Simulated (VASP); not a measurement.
Input of a VASP 6.6.1 run:

The input INCAR:

```
SYSTEM = Te2Mo
PREC = Accurate ; ENCUT = 520
EDIFF = 1E-7 ; ISMEAR = 1
SIGMA = 0.05 ; LREAL = .FALSE.
LASPH = .TRUE. ; NELM = 60
ALGO = Normal ; ISIF = 2
LWAVE = .FALSE. ; LCHARG = .TRUE.
GGA = PE ; LELF = .TRUE.
LVHAR = .TRUE. ; NBANDS = 35
```

KPOINTS

```
Automatic mesh
0
G
  4 4 6
  0 0 0
```

Contents of POSCAR:

```
Te2Mo
1.0
    6.6419834218      0.0000000000      0.0000000000
    0.0000000000      6.6419834218      0.0000000000
    0.0000000000      0.0000000000      3.6274815994
Mo Te
2 4
Direct
    0.0000000000      0.0000000000      0.0000000000
    0.5000000000      0.5000000000      0.5000000000
    0.2863161999      0.2863161999      0.0000000000
    0.2136838001      0.7863161999      0.5000000000
    0.7863161999      0.2136838001      0.5000000000
    0.7136838001      0.7136838001      0.0000000000
```

Potentials or basis: VASP PAW PBE potentials, release 64 (Mo_sv, Te).

Run with:

```console
$ cat potpaw_PBE.64/Mo_sv/POTCAR potpaw_PBE.64/Te/POTCAR > POTCAR
$ mpirun -np 1 vasp_std > vasp.out
```

Estimate the pressure.

0.7 GPa.

Predict the largest force.

0.023 eV/Å.

Predict the band gap on the k mesh.

zero (bands 26 and 27 overlap by 0.67 eV).

Forces on the atoms (eV/Å):
```
Mo   0.000  0.000  0.000
Mo   0.000  0.000  0.000
Te  -0.016 -0.016  0.000
Te   0.016 -0.016  0.000
Te  -0.016  0.016  0.000
Te   0.016  0.016  0.000
```

Caveat: the structure was generated, so it needn't be the stable form of Te2Mo; spin-orbit coupling is left out, which moves the levels of the heavy elements.

Timing: a run of the PBE single point behind this (6 atoms in its input) needed 68 s of wall time on one MPI rank of AMD EPYC 9R45 (Zen 5). The host was shared, so the time is rough.
